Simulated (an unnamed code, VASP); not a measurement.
One calculation of Ca, two programs

```
CELL_PARAMETERS angstrom
0.00000 4.21138 4.21138
4.21138 0.00000 4.21138
4.21138 4.21138 0.00000
ATOMIC_POSITIONS crystal
Ca 0.87500 0.87500 0.87500
Ca 0.12500 0.12500 0.12500
```

Alike in both runs: functional PBEsol; k mesh 9 × 9 × 9; occupations fermi-dirac, width 0.05 eV; no spin polarisation.

The unnamed code relaxed the structure, and its values are those at the end. VASP's run is a single point on that final structure, the one shown.

|  | VASP | unnamed code |
| --- | --- | --- |
| version | VASP 6.6.1 | unnamed code |
| potentials or method | VASP PAW PBE potentials, release 64 (Ca_sv) | PAW with the unnamed code's default frozen-core files, scalar-relativistic |
| plane-wave cutoff (eV) | 520 | 420 |
| valence electrons in the cell | 20 | 20 |

```tsv
	VASP	unnamed code	unnamed code less VASP
pressure (GPa)	0.0	0.0	+0.01
```

VASP's potentials were made for PBE, not for PBEsol.

Cost of the runs:

|  | unnamed code | VASP |
| --- | --- | --- |
| wall time | 24 s | not given |
| run on | 1 thread | 1 core |
| processor | Arm Neoverse V1 | AMD EPYC 9R14 (Zen 4) |
| launch command | `dft run input.yaml --threads 1 --pin off --max-ram 2048MiB --backend cpu --events-out ev --progress --plain --runs-dir out` | `mpirun -np 1 vasp_std > vasp.out` |

Each run was timed once on a shared host, so it is rough. The unnamed code's time covers its whole relaxation, of 8 steps. The unnamed code was a development build.
